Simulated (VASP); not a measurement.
# Fe (Pm-3m) in VASP: further runs, part 2 of 2

VASP 6.6.1.

## 4. Single point, r2SCAN, collinear spin, ferromagnetic start (volume scaled by 1.12)

The input, POSCAR:

```
Fe
1.0
    2.5051771766      0.0000000000      0.0000000000
    0.0000000000      2.5051771766      0.0000000000
    0.0000000000      0.0000000000      2.5051771766
Fe
1
Direct
    0.0000000000      0.0000000000      0.0000000000
```

The input, INCAR.step1:

```
SYSTEM = Fe
ALGO = Normal
EDIFF = 1E-4
ENCUT = 520
GGA = PE
ISMEAR = -1
ISPIN = 2
LASPH = .TRUE.
LCHARG = .FALSE.
LMAXMIX = 4
LREAL = .FALSE.
LWAVE = .TRUE.
MAGMOM = 2.926
NBANDS = 14
NELM = 150
PREC = Accurate
SIGMA = 0.05
```

The input, INCAR.step2:

```
SYSTEM = Fe
ALGO = Normal
EDIFF = 1E-6
ENCUT = 520
ISIF = 2
ISMEAR = -1
ISPIN = 2
ISTART = 1
LASPH = .TRUE.
LCHARG = .FALSE.
LMAXMIX = 4
LMIXTAU = .TRUE.
LORBIT = 11
LREAL = .FALSE.
LWAVE = .FALSE.
MAGMOM = 2.926
METAGGA = R2SCAN
NBANDS = 14
NELM = 150
PREC = Accurate
SIGMA = 0.05
```

The input, KPOINTS:

```
k-points
0
G
  15 15 15
  0 0 0
```

Potentials or basis: VASP PAW PBE potentials, release 64 (Fe).

The run is started by

```sh
$ cat potpaw_PBE.64/Fe/POTCAR > POTCAR
$ cp INCAR.step1 INCAR
$ mpirun -np 1 vasp_std > vasp.out
$ cp INCAR.step2 INCAR
$ mpirun -np 1 vasp_std > vasp.out
```

OUTCAR:

```text
SYSTEM = Fe
   EDIFF = 1E-6
   ENCUT = 520
   ISIF = 2
   ISMEAR = -1
   ISPIN = 2
   ISTART = 1
   LASPH = .TRUE.
   LORBIT = 11
   LREAL = .FALSE.
   METAGGA = R2SCAN
   NELM = 150
   PREC = Accurate

 ion  position               nearest neighbor table
   1  0.000  0.000  0.000-

  LATTYP: Found a simple cubic cell.
 ALAT       =     2.5051771766

  Lattice vectors:

 A1 = (   2.5051771766,   0.0000000000,   0.0000000000)
 A2 = (   0.0000000000,   2.5051771766,   0.0000000000)
 A3 = (   0.0000000000,   0.0000000000,   2.5051771766)

Analysis of symmetry for initial positions (statically):
=====================================================================
 Subroutine PRICEL returns:
 Original cell was already a primitive cell.

 Routine SETGRP: Setting up the symmetry group for a
 simple cubic supercell.

 Subroutine GETGRP returns: Found 48 space group operations
 (whereof 48 operations were pure point group operations)
 out of a pool of 48 trial point group operations.

The static configuration has the point symmetry O_h .

Analysis of symmetry for dynamics (positions and initial velocities):
=====================================================================
 Subroutine PRICEL returns:
 Original cell was already a primitive cell.

 Routine SETGRP: Setting up the symmetry group for a
 simple cubic supercell.

 Subroutine GETGRP returns: Found 48 space group operations
 (whereof 48 operations were pure point group operations)
 out of a pool of 48 trial point group operations.

The dynamic configuration has the point symmetry O_h .

Analysis of structural, dynamic, and magnetic symmetry:
=====================================================================
 Subroutine PRICEL returns:
 Original cell was already a primitive cell.

 Routine SETGRP: Setting up the symmetry group for a
 simple cubic supercell.

 Subroutine GETGRP returns: Found 48 space group operations
 (whereof 48 operations were pure point group operations)
 out of a pool of 48 trial point group operations.
[... 151 lines left out ...]
 fundamental gap:      0.0136306595
 Fermi energy:         3.5297492158

 spin component 1

 k-point     1 :       0.0000    0.0000    0.0000
  band No.  band energies     occupation
      1      -4.0331      1.00000
      2      -0.7924      1.00000
      3      -0.7923      1.00000
      4       1.5310      1.00000
      5       1.5310      1.00000
      6       1.5310      1.00000
      7      20.5820      0.00000
      8      20.5820      0.00000
      9      20.5822      0.00000
     10      23.9112      0.00000
     11      23.9114      0.00000
     12      28.4180      0.00000
     13      40.4869      0.00000
     14      40.4869      0.00000
[... 379 lines left out ...]
      3       0.3902      1.00000
      4       0.8978      1.00000
      5       1.2951      1.00000
      6       1.7337      1.00000
      7      10.2268      0.00000
      8      17.0427      0.00000
      9      24.6825      0.00000
     10      25.4097      0.00000
     11      26.6084      0.00000
     12      33.3591      0.00000
     13      33.9460      0.00000
     14      35.9092      0.00000

 [... further k-points ...]

 spin component 2

 k-point     1 :       0.0000    0.0000    0.0000
  band No.  band energies     occupation
      1      -4.1662      1.00000
      2       1.5815      1.00000
      3       1.5817      1.00000
      4       6.6926      0.00000
      5       6.6945      0.00000
      6       6.6946      0.00000
      7      22.1591      0.00000
      8      22.1601      0.00000
      9      22.1602      0.00000
     10      24.8222      0.00000
     11      24.8260      0.00000
     12      28.3180      0.00000
     13      42.0988      0.00000
     14      42.0988      0.00000
[... 379 lines left out ...]
      3       2.9402      0.99999
      4       5.3563      0.00000
      5       5.8323      0.00000
      6       6.3746      0.00000
      7      11.6096      0.00000
      8      18.2115      0.00000
      9      26.0135      0.00000
     10      26.9309      0.00000
     11      27.3245      0.00000
     12      34.2295      0.00000
     13      35.9695      0.00000
     14      37.2083      0.00000

 [... further k-points ...]
[... 5 lines left out ...]
  --------------------------------------------------------------------------------------
  -------------------------------------------------------------------------------------
  Total       -1.0075257     -1.0075257     -1.0075257      0.0000000      0.0000000     -0.0000000
  in kB     -102.6718452   -102.6718452   -102.6718452      0.0000000      0.0000000     -0.0000000
  external PRESSURE =    -102.6718452 kB  Pullay stress =       0.0000000 kB

 VOLUME and BASIS-vectors are now :
 -----------------------------------------------------------------------------
  energy-cutoff  :      520.00
  volume of cell :       15.72
      direct lattice vectors                 reciprocal lattice vectors
     2.505177177  0.000000000  0.000000000     0.399173364  0.000000000  0.000000000
     0.000000000  2.505177177  0.000000000     0.000000000  0.399173364  0.000000000
     0.000000000  0.000000000  2.505177177     0.000000000  0.000000000  0.399173364

 POSITION                                       TOTAL-FORCE (eV/Angst)
 -----------------------------------------------------------------------------------
      0.00000      0.00000      0.00000         0.000000      0.000000      0.000000
 -----------------------------------------------------------------------------------
    total drift:                               -0.000000      0.000000      0.000000

  FREE ENERGIE OF THE ION-ELECTRON SYSTEM (eV)
  ---------------------------------------------------
  free  energy   TOTEN  =       -13.5356018763 eV

  energy  without entropy=      -13.5263918446  energy(sigma->0) =      -13.53099686

 total charge

# of ion       s       p       d       tot
------------------------------------------
    1        0.455   0.357   6.116   6.928

 magnetization (x)

# of ion       s       p       d       tot
------------------------------------------
    1        0.011  -0.019   3.031   3.023
```

OUTCAR.step1:

```text
SYSTEM = Fe
   EDIFF = 1E-4
   ENCUT = 520
   GGA = PE
   ISMEAR = -1
   ISPIN = 2
   LASPH = .TRUE.
[... 1053 lines left out ...]
 -----------------------------------------------------------------------------------
      0.00000      0.00000      0.00000         0.000000      0.000000      0.000000
 -----------------------------------------------------------------------------------
    total drift:                                0.000000      0.000000      0.000000

  FREE ENERGIE OF THE ION-ELECTRON SYSTEM (eV)
  ---------------------------------------------------
  free  energy   TOTEN  =        -7.3686727310 eV

  energy  without entropy=       -7.3589380987  energy(sigma->0) =       -7.36380541
```

Run time: 92 s. Hardware: 1 thread of Intel Xeon Platinum 8488C (Sapphire Rapids), shared host; peak memory 0.16 GiB.

What came out:

| Quantity | Value |
| --- | --- |
| Free energy | -13.5356 eV |
| Pressure | -10.3 GPa |
| Net moment | 2.99 μB per cell |
| Site moments | Fe +3.02 μB |
| Valence electrons inside the program's atomic spheres | Fe 6.93 |

Caveat: the cell differs from its parent crystal (volume scaled by 1.12); the PAW data sets were made with another functional, which shifts forces and pressure a little.

## 5. Single point, r2SCAN

This run uses another cell than the first one, of 11.23 Å³/atom, 0.769 times its volume.

The input, POSCAR:

```
Fe
1.0
    2.2391755298      0.0000000000      0.0000000000
    0.0000000000      2.2391755298      0.0000000000
    0.0000000000      0.0000000000      2.2391755298
Fe
1
Direct
    0.0000000000      0.0000000000      0.0000000000
```

The input, INCAR.step1:

```
SYSTEM = Fe
PREC = Accurate
ENCUT = 520
ISMEAR = -1
SIGMA = 0.1
LREAL = .FALSE.
LASPH = .TRUE.
NELM = 100
NBANDS = 10
GGA = PE
ALGO = Normal
EDIFF = 1E-4
LWAVE = .TRUE.
LCHARG = .FALSE.
```

The input, INCAR.step2:

```
SYSTEM = Fe
PREC = Accurate
ENCUT = 520
EDIFF = 1E-6
ISMEAR = -1
SIGMA = 0.1
LREAL = .FALSE.
LASPH = .TRUE.
NELM = 100
ALGO = Normal
ISIF = 2
LWAVE = .FALSE.
LCHARG = .FALSE.
METAGGA = R2SCAN
LMIXTAU = .TRUE.
NBANDS = 10
ISTART = 1
```

The input, KPOINTS:

```
Automatic mesh
0
G
  13 13 13
  0 0 0
```

The run is started by

```sh
$ cat potpaw_PBE.64/Fe/POTCAR > POTCAR
$ cp INCAR.step1 INCAR
$ mpirun -np 1 vasp_std > vasp.out
$ cp INCAR.step2 INCAR
$ mpirun -np 1 vasp_std > vasp.out
```

Wall time 14 s (1 thread of Intel Xeon 6975P-C (Granite Rapids), shared host); peak memory 0.12 GiB.

Results (log left out):

```
Free energy            : -12.6554 eV
Pressure               : 0.2 GPa
Band gap on the k mesh : zero (band 4 reaches 8.19 eV, above the bottom of band 5 at 5.50 eV)
```

Levels at points of the mesh, in eV from the Fermi level:
```tsv
k point	band 1	band 2	band 3	band 4	band 5	band 6	band 7	band 8	band 9
(0.00, 0.00, 0.00)	-8.94	-4.25	-4.25	1.07	1.07	1.07	22.36	22.36	22.36
```

Caveat: the PAW data sets were made with another functional, which shifts forces and pressure a little; the run has no spin polarisation. Spin polarisation is off, so any magnetic state and its effect on volume and gap are missing.

## 6. Single point, r2SCAN (volume scaled by 0.88)

The input, POSCAR:

```
Fe
1.0
    2.1457660194      0.0000000000      0.0000000000
    0.0000000000      2.1457660194      0.0000000000
    0.0000000000      0.0000000000      2.1457660194
Fe
1
Direct
    0.0000000000      0.0000000000      0.0000000000
```

The input, INCAR.step1:

```
PREC     = Accurate       # precision mode
ENCUT    = 520            # plane-wave cutoff, eV
ISMEAR   = -1             # smearing method
SIGMA    = 0.1            # smearing width, eV
LREAL    = False          # projectors in reciprocal space
LASPH    = True           # aspherical terms in the spheres
NELM     = 80             # most SCF steps
NBANDS   = 10             # bands
GGA      = PE             # functional
ALGO     = Normal         # electronic algorithm
EDIFF    = 1E-4           # SCF threshold, eV
LWAVE    = True           # write WAVECAR
LCHARG   = False          # write CHGCAR
```

The input, INCAR.step2:

```
PREC     = Accurate       # precision mode
ENCUT    = 520            # plane-wave cutoff, eV
EDIFF    = 1E-7           # SCF threshold, eV
ISMEAR   = -1             # smearing method
SIGMA    = 0.1            # smearing width, eV
LREAL    = False          # projectors in reciprocal space
LASPH    = True           # aspherical terms in the spheres
NELM     = 80             # most SCF steps
ALGO     = Normal         # electronic algorithm
ISIF     = 2              # what is computed and relaxed
LWAVE    = False          # write WAVECAR
LCHARG   = False          # write CHGCAR
METAGGA  = R2SCAN         # meta-GGA
LMIXTAU  = True         
NBANDS   = 10             # bands
ISTART   = 1
```

The input, KPOINTS:

```
regular mesh
0
Gamma
  16 16 16
```

Potentials or basis: VASP PAW PBE potentials, release 64 (Fe).

The run is started by

```sh
$ cat potpaw_PBE.64/Fe/POTCAR > POTCAR
$ cp INCAR.step1 INCAR
$ mpirun -np 1 vasp_std > vasp.out
$ cp INCAR.step2 INCAR
$ mpirun -np 1 vasp_std > vasp.out
```

It took 13 s on 1 thread of Intel Xeon 6975P-C (Granite Rapids), shared host; peak memory 0.13 GiB.

Results (log left out):

| Property | Result |
| --- | --- |
| Free energy | -12.5076 eV |
| Pressure | 39.5 GPa |
| Band gap on the k mesh | zero (band 4 reaches 10.29 eV, above the bottom of band 5 at 6.70 eV) |

Levels at points of the mesh, in eV from the Fermi level:
| k point | band 1 | band 2 | band 3 | band 4 | band 5 | band 6 | band 7 | band 8 |
| --- | --- | --- | --- | --- | --- | --- | --- | --- |
| (0.00, 0.00, 0.00) | -9.75 | -5.03 | -5.03 | 1.28 | 1.28 | 1.28 | 24.18 | 24.18 |
| (0.50, 0.00, 0.00) | -4.70 | -4.18 | -1.72 | -0.81 | -0.81 | 1.46 | 7.31 | 26.76 |
| (0.50, 0.50, 0.00) | -6.45 | -3.29 | -0.37 | -0.37 | 2.56 | 6.90 | 6.90 | 14.05 |
| (0.50, 0.50, 0.50) | -4.60 | -4.60 | -4.60 | 2.68 | 2.68 | 13.74 | 16.64 | 16.64 |

Caveat: the cell differs from its parent crystal (volume scaled by 0.88); the PAW data sets were made with another functional, which shifts forces and pressure a little; the run has no spin polarisation.

## 7. The runs side by side

```tsv
spin	cell	k mesh	smearing	gap on the mesh (eV)	pressure (GPa)	moment (μB)
collinear, ferromagnetic start	a = 2.444 Å, 1 atom	15 × 15 × 15	fermi-dirac 0.05 eV	none	-4.1	2.95
collinear, ferromagnetic start	a = 2.475 Å, 1 atom	15 × 15 × 15	fermi-dirac 0.05 eV	none	-7.5	2.97
collinear, ferromagnetic start	a = 2.505 Å, 1 atom	15 × 15 × 15	fermi-dirac 0.05 eV	none	-10.3	2.99
off	a = 2.239 Å, 1 atom	13 × 13 × 13	fermi-dirac 0.1 eV	none	0.2	-
off	a = 2.146 Å, 1 atom	16 × 16 × 16	fermi-dirac 0.1 eV	none	39.5	-
```

Alike in all rows: task single point; level r2SCAN; potentials or basis VASP PAW PBE potentials, release 64 (Fe); cutoff (eV) 520.

Caveats: the PAW data sets were made with another functional, which shifts forces and pressure a little.

Absolute energies hang on the potentials; compare differences alone.
